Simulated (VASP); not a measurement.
Wanted: the native input for a VASP 6.6.1 run.

```yaml
Task: single point
Functional: PBE
Potentials_or_basis: VASP PAW PBE potentials, release 64 (Si, F)
Cutoff: 600 eV
k_mesh: 7 × 7 × 7
Occupations: fermi-dirac, width 0.03 eV
Spin: no spin polarisation
Dipole_correction: no
Further_INCAR_settings: ALGO = Normal; EDIFF = 1e-06; NBANDS = 12
```

The structure of SiF lies in POSCAR:

```
SiF
1.0
    1.3386000000      0.7728400000      3.8983100000
   -1.3386000000      0.7728400000      3.8983100000
    0.0000000000     -1.5456800000      3.8983100000
Si F
1 1
Direct
    0.5000000000      0.5000000000      0.5000000000
    0.0000000000      0.0000000000      0.0000000000
```

The input as run:

INCAR

```
SYSTEM = SiF
PREC = Accurate
ENCUT = 600
EDIFF = 1E-6
ISMEAR = -1
SIGMA = 0.03
LREAL = .False.
LASPH = .True.
NELM = 120
ALGO = Normal
ISIF = 2
LWAVE = .False.
LCHARG = .False.
GGA = PE
NBANDS = 12
GGA_COMPAT = .False.
```

KPOINTS

```
regular mesh
0
Gamma
  7 7 7
  0 0 0
```

Potentials or basis: VASP PAW PBE potentials, release 64 (Si, F).

The run is started by

```bash
$ cat potpaw_PBE.64/Si/POTCAR potpaw_PBE.64/F/POTCAR > POTCAR
$ mpirun -np 1 vasp_std > vasp.out
```

Results of the run:

The pressure is -0.5 GPa and the band gap on the k mesh is zero (an odd number of electrons rules out a gap without spin polarisation).

Caveat: the k points lie up to 0.39 Å⁻¹ apart, too coarse for converged energies and pressures of a metal; an odd number of electrons without spin polarisation forces a metal; a magnetic or distorted state may lie lower.

Wall time 20 s on 1 thread of Intel(R) Xeon(R) Processor (Emerald Rapids) (shared host), peak memory 0.19 GiB.
